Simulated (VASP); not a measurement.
# HfB3N (P-6m2) in VASP: relaxation of cell and atoms with PBE

Aim: the relaxation of cell and atoms of HfB3N with PBE.

Program: VASP 6.6.1. These are calculated values, not measurements. Logs are shortened: lines on timing, memory, paths and dates and some standing lists are left out, and cuts for length are marked.

**1. The cell of the first run**

The structure is hexagonal, space group P-6m2 (No. 187). The conventional cell has a = 3.464 Å, b = 3.464 Å, c = 5.034 Å, α = 90.00°, β = 90.00°, γ = 120.00°. Hf (site symmetry -6m2) has 5 B at 1.75 to 2.00 Å within 2.3 Å. B (site symmetry 3m) has 1 B at 1.54 Å and 1 Hf at 1.75 Å and 3 N at 2.14 Å within 2.2 Å. Within 2.7 Å of B (site symmetry -6m2) lie 3 Hf at 2.00 Å and 2 N at 2.52 Å and 6 B at 2.65 Å. N (site symmetry -6m2) has 8 B at 2.14 to 2.52 Å within 2.8 Å.

The cell was generated, and may not be a known phase.

**2. Relaxation of cell and atoms, PBE**

Contents of INCAR:

```
ALGO = Normal
EDIFF = 1E-7
EDIFFG = -0.08
ENCUT = 600
GGA = PE
GGA_COMPAT = F
IBRION = 2
ISIF = 3
ISMEAR = 0
LASPH = T
LCHARG = F
LREAL = F
LWAVE = F
NELM = 120
NELMIN = 4
NSW = 36
PREC = Accurate
SIGMA = 0.2
```

Contents of KPOINTS:

```
k-points
0
Gamma
  5 5 3
```

Contents of POSCAR:

```
HfB3N
1.0
    3.4638818700      0.0000000000      0.0000000000
   -1.7319409300      2.9998096900      0.0000000000
    0.0000000000      0.0000000000      5.0338987200
Hf B N
1 3 1
Direct
    0.6666666700      0.3333333300      0.5000000000
    0.6666666700      0.3333333300      0.8466906500
    0.6666666700      0.3333333300      0.1533093500
    0.3333333300      0.6666666700      0.5000000000
    0.3333333300      0.6666666700      0.0000000000
```

Potentials or basis: VASP PAW PBE potentials, release 64 (Hf_pv, B, N).

The run is started by

```bash
cat potpaw_PBE.64/Hf_pv/POTCAR potpaw_PBE.64/B/POTCAR potpaw_PBE.64/N/POTCAR > POTCAR
mpirun -np 1 vasp_std > vasp.out
```

OUTCAR:

```text
EDIFF = 1E-7
   EDIFFG = -0.08
   ENCUT = 600
   GGA = PE
   IBRION = 2
   ISIF = 3
   ISMEAR = 0
   LASPH = T
   LREAL = F
   NELM = 120
   NELMIN = 4
   NSW = 36
   PREC = Accurate

 ion  position               nearest neighbor table
   1  0.667  0.333  0.500-   2 1.75   3 1.75   4 2.00   4 2.00   4 2.00
   2  0.667  0.333  0.847-   3 1.54   1 1.75
   3  0.667  0.333  0.153-   2 1.54   1 1.75
   4  0.333  0.667  0.500-   1 2.00   1 2.00   1 2.00
   5  0.333  0.667  0.000-

  LATTYP: Found a hexagonal cell.
 ALAT       =     3.4638818700
 C/A-ratio  =     1.4532535776

  Lattice vectors:

 A1 = (   3.4638818700,   0.0000000000,   0.0000000000)
 A2 = (  -1.7319409300,   2.9998096900,   0.0000000000)
 A3 = (   0.0000000000,   0.0000000000,   5.0338987200)

Analysis of symmetry for initial positions (statically):
=====================================================================
 Subroutine PRICEL returns:
 Original cell was already a primitive cell.

 Routine SETGRP: Setting up the symmetry group for a
 hexagonal supercell.

 Subroutine GETGRP returns: Found 12 space group operations
 (whereof 12 operations were pure point group operations)
 out of a pool of 24 trial point group operations.

The static configuration has the point symmetry D_3h.

Analysis of symmetry for dynamics (positions and initial velocities):
=====================================================================
 Subroutine PRICEL returns:
 Original cell was already a primitive cell.

 Routine SETGRP: Setting up the symmetry group for a
 hexagonal supercell.

 Subroutine GETGRP returns: Found 12 space group operations
 (whereof 12 operations were pure point group operations)
 out of a pool of 24 trial point group operations.

The dynamic configuration has the point symmetry D_3h.

 Subroutine INISYM returns: Found 12 space group operations
 (whereof 12 operations are pure point group operations),
 and found     1 'primitive' translations

----------------------------------------------------------------------------------------

                                     Primitive cell

  volume of cell :      52.3072

  direct lattice vectors                    reciprocal lattice vectors
     3.463881870  0.000000000  0.000000000     0.288693448  0.166677240  0.000000000
    -1.731940930  2.999809690  0.000000000     0.000000000  0.333354480  0.000000000
     0.000000000  0.000000000  5.033898720     0.000000000  0.000000000  0.198653182

  length of vectors
     3.463881870  3.463881863  5.033898720     0.333354480  0.333354480  0.198653182

  position of ions in fractional coordinates (direct lattice)
[... 92 lines left out ...]
  Fermi-wavevector in a.u.,A,eV,Ry     =   1.262675  2.386109 21.692415  1.594348
  Thomas-Fermi vector in A             =   2.396071
   LORBIT       =      0    0 simple, 1 ext, 2 COOP (PROOUT), +10 PAW based schemes
   GGA     = PE    functional components
   LHFCALC =     F    Hartree Fock is set to
   AEXX    =    0.0000 exact exchange contribution
   IVDW    =     0    specifies the selected vdW correction
   LEPSILON=     F    determine dielectric tensor
   LRPA    =     F    only Hartree local field effects (RPA)
 conjugate gradient relaxation of ions
 non-spin polarized calculation
 Gauss-broadening in eV      SIGMA  =   0.20
  energy-cutoff  :      600.00
  volume of cell :       52.31
 maximum number of plane-waves:      1757
 NGX is ok and might be reduce to    28

--------------------------------------- Ionic step        1  -------------------------------------------

 number of electron      24.0000001 magnetization

 Free energy of the ion-electron system (eV)
  ---------------------------------------------------
  ext. energy  EPLUGINS =         0.00000000
  ---------------------------------------------------
  free energy    TOTEN  =       -21.51705300 eV

  energy without entropy =      -21.44052299  energy(sigma->0) =      -21.47878799

------------------------ aborting loop because EDIFF is reached ----------------------------------------

  FORCE on cell =-STRESS in cart. coord.  units (eV):
  Direction    XX          YY          ZZ          XY          YZ          ZX
  --------------------------------------------------------------------------------------
  -------------------------------------------------------------------------------------
  Total       10.1419302     10.1419302     38.4390591      0.0000000      0.0000000     -0.0000000
  in kB      310.6489943    310.6489932   1177.3947117      0.0000005      0.0000000     -0.0000000
  external PRESSURE =     599.5642331 kB  Pullay stress =       0.0000000 kB
[... 65 lines left out ...]
--------------------------------------- Ionic step        3  -------------------------------------------

 number of electron      24.0000001 magnetization

 E-fermi :   2.7534     XC(G=0): -10.2438

 val. band max:        2.5977180368   @ k =   0.4000   0.2000   0.3333
 cond. band min:       2.7903969862   @ k =   0.2000   0.2000   0.3333
 fundamental gap:      0.1926789494
 Fermi energy:         2.7534475893

 k-point     1 :       0.0000    0.0000    0.0000
  band No.  band energies     occupation
      1     -26.7642      2.00000
      2     -26.7642      2.00000
      3     -26.7366      2.00000
      4     -11.9067      2.00000
      5      -4.9394      2.00000
      6      -2.7597      2.00000
[... 211 lines left out ...]
  FREE ENERGIE OF THE ION-ELECTRON SYSTEM (eV)
  ---------------------------------------------------
  free  energy   TOTEN  =       -25.9342662065 eV

  energy  without entropy=      -25.8763330291  energy(sigma->0) =      -25.90529962

[... ionic steps 4 to 8 ...]

--------------------------------------- Ionic step        9  -------------------------------------------

 number of electron      23.9999996 magnetization

------------------------ aborting loop because EDIFF is reached ----------------------------------------
[... 73 lines left out ...]
--------------------------------------- Ionic step       11  -------------------------------------------

 number of electron      23.9999996 magnetization

 Free energy of the ion-electron system (eV)
  ---------------------------------------------------
  ext. energy  EPLUGINS =         0.00000000
  ---------------------------------------------------
  free energy    TOTEN  =       -28.13886822 eV

  energy without entropy =      -28.05280229  energy(sigma->0) =      -28.09583526

 E-fermi :   1.7622     XC(G=0):  -9.6765

 val. band max:        1.7470063099   @ k =   0.2000   0.2000   0.3333
 cond. band min:       1.7878825144   @ k =   0.2000   0.0000   0.3333
 fundamental gap:      0.0408762045
 Fermi energy:         1.7621899994

 k-point     1 :       0.0000    0.0000    0.0000
  band No.  band energies     occupation
      1     -27.9817      2.00000
      2     -27.9817      2.00000
      3     -27.9116      2.00000
      4     -12.0936      2.00000
      5      -5.7945      2.00000
      6      -3.3969      2.00000
[... 211 lines left out ...]
  FREE ENERGIE OF THE ION-ELECTRON SYSTEM (eV)
  ---------------------------------------------------
  free  energy   TOTEN  =       -28.1388682210 eV

  energy  without entropy=      -28.0528022940  energy(sigma->0) =      -28.09583526

 reached required accuracy - stopping structural energy minimisation
```

It took 3.3 min on 1 thread of Intel Xeon 8481C, shared host; peak memory 0.18 GiB.

Results:

```
Free energy                           : -28.1389 eV
Relaxed volume                        : 15.18 Å³/atom
Relaxed cell                          : a = 3.694 Å, b = 3.694 Å, c = 6.421 Å, α = 90.00°, β = 90.00°, γ = 120.00°
Space group after relaxing (to 0.1 Å) : P-6m2 (No. 187)
Energy gained by relaxing             : 1324.4 meV/atom
Ionic steps                           : 11
Pressure after relaxing               : 0.2 GPa
Largest force after relaxing          : 0.020 eV/Å
Band gap on the k mesh                : zero (bands 12 and 13 overlap by 0.29 eV)
```

Forces on the atoms (eV/Å):
```
Hf   0.000  0.000  0.000
B    0.000  0.000  0.020
B    0.000  0.000 -0.020
B    0.000  0.000  0.000
N    0.000  0.000  0.000
```

The path:
| step | energy change (eV) | largest force (eV/Å) | pressure (GPa) | volume (Å³) |
| --- | --- | --- | --- | --- |
| 1 | 0.0000 | 7.8996 | 59.96 | 52.31 |
| 2 | 2.4544 | 48.3488 | 20.28 | 86.43 |
| 3 | -4.4172 | 14.6124 | 28.35 | 65.54 |
| 4 | -5.8438 | 0.7811 | -11.74 | 88.64 |
| 5 | -6.5266 | 1.6974 | -1.73 | 78.28 |
| 6 | -6.5283 | 1.8449 | -1.26 | 77.94 |
| 7 | -6.5284 | 1.9595 | -0.89 | 77.68 |
| 8 | -6.5985 | 1.1261 | 1.05 | 75.69 |
| 9 | -6.6054 | 0.7232 | 2.08 | 74.80 |
| 10 | -6.6210 | 0.1368 | 0.63 | 75.64 |
| 11 | -6.6218 | 0.0196 | 0.22 | 75.89 |

Final structure:
```
Hf B N
1.0
     3.69420    0.00000    0.00000
    -1.84710    3.19927    0.00000
     0.00000    0.00000    6.42113
Hf B N
1 3 1
Direct
  0.66667 0.33333 0.50000
  0.66667 0.33333 0.87645
  0.66667 0.33333 0.12355
  0.33333 0.66667 0.50000
  0.33333 0.66667 0.00000
```

Caveat: the k points lie up to 0.39 Å⁻¹ apart in the final cell; the volume moved by over 15 % at a fixed basis, so the end points are rough; spin-orbit coupling is left out, which moves the levels of the heavy elements.

The gap in the log of VASP goes by the Fermi energy; the results here count the filled bands.